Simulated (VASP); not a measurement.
A run of VASP 6.6.1:

Contents of POSCAR:

```
AlGa3N4
1.0
    5.0618363989      0.0000000000      0.0000174463
    0.0000000000      3.1159630917      0.0000000000
   -0.0036389629      0.0000000000      5.5591494966
Al Ga N
1 3 4
Direct
    0.0005828853      0.5000000000      0.6672982354
    0.4991712869      0.5000000000      0.3350606988
    0.4992511917      0.0000000000      0.8314570704
    0.9998609984      0.0000000000      0.1661913851
    0.1194130440      0.5000000000      0.3406010344
    0.1173310426      0.0000000000      0.8259310373
    0.6202395499      0.0000000000      0.1661937141
    0.6317500112      0.5000000000      0.6672678245
```

Contents of INCAR.step1:

```
SYSTEM = AlGa3N4
PREC = Accurate
ENCUT = 520
ISMEAR = 0
SIGMA = 0.05
LREAL = .False.
LASPH = .True.
NELM = 80
NBANDS = 41
GGA = PE
ALGO = Normal
EDIFF = 1E-4
LWAVE = .True.
LCHARG = .False.
```

The input INCAR.step2:

```
SYSTEM = AlGa3N4
PREC = Accurate
ENCUT = 520
EDIFF = 1E-6
ISMEAR = 0
SIGMA = 0.05
LREAL = .False.
LASPH = .True.
NELM = 80
ALGO = Normal
ISIF = 2
LWAVE = .False.
LCHARG = .True.
METAGGA = R2SCAN
LMIXTAU = .True.
LELF = .True.
LVHAR = .True.
NBANDS = 41
ISTART = 1
```

File KPOINTS:

```
Automatic mesh
0
Gamma
  6 8 4
  0 0 0
```

Potentials or basis: VASP PAW PBE potentials, release 64 (Al, Ga_d, N).

The run is started by

```console
$ cat potpaw_PBE.64/Al/POTCAR potpaw_PBE.64/Ga_d/POTCAR potpaw_PBE.64/N/POTCAR > POTCAR
$ cp INCAR.step1 INCAR
$ mpirun -np 1 vasp_std > vasp.out
$ cp INCAR.step2 INCAR
$ mpirun -np 1 vasp_std > vasp.out
```

Hardware: 1 thread of AMD EPYC 9R45 96-Core Processor (Zen 5) (shared host).

Problem. Estimate the wall time of this run.

Solution. Wall time 7.7 min on 1 thread of AMD EPYC 9R45 96-Core Processor (Zen 5), on a shared host, peak memory 0.31 GiB. Counts: k points 70.
